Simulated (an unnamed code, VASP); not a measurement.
## One calculation of Zn2InO, two programs

```
CELL_PARAMETERS angstrom
3.16762 0.00000 0.00000
-1.58381 2.74324 0.00000
0.00000 0.00000 7.15046
ATOMIC_POSITIONS crystal
Zn 0.00000 0.00000 0.18211
Zn 0.00000 0.00000 0.81789
In 0.66667 0.33333 0.50000
O 0.33333 0.66667 0.00000
```

Change from the starting cell: species swapped into the BiPt2Pb type (P-6m2, No. 187).

Alike in both runs: functional PBE; k mesh 6 × 6 × 4; occupations gaussian, width 0.1 eV; no spin polarisation.

The unnamed code relaxed the structure, and its values are those at the end. VASP's run is a single point on that final structure, the one shown.

|  | VASP | unnamed code |
| --- | --- | --- |
| version | VASP 6.6.1 | unnamed code |
| potentials or method | VASP PAW PBE potentials, release 64 (Zn, In_d, O) | scalar-relativistic, plane waves, PAW |
| plane-wave cutoff (eV) | 520 | 420 |
| valence electrons in the cell | 43 | 43 |

|  | VASP | unnamed code | unnamed code less VASP |
| --- | --- | --- | --- |
| gap on the k mesh at the Fermi level (eV) | none | none | - |
| pressure (GPa) | 0.3 | 0.1 | -0.21 |
| rms of the force components (eV/Å) | 0.013 | 0.002 | -0.0111 |

A gap of «none» marks a metal or a gap that the smearing closes. The functional is the same, so the differences come from potentials, cutoffs and numerics.

The k mesh is coarse, so the values compare programs but aren't converged.

Time and hardware:

|  | unnamed code | VASP |
| --- | --- | --- |
| wall time | 41 s | not given |
| run on | 1 thread | 1 core |
| processor | Intel Xeon 6975P-C (Granite Rapids) | Intel Xeon 6975P-C (Granite Rapids) |
| launch command | `dft run input.yaml --threads 1 --pin off --max-ram 2560MiB --backend cpu --events-out ev --progress --plain --runs-dir out` | `mpirun -np 1 vasp_std > vasp.out` |

Each time is that of a single run on a shared host, so it is rough. The unnamed code's time covers its whole relaxation, of 20 steps. The unnamed code was a development build. These times show the scale of the cost.
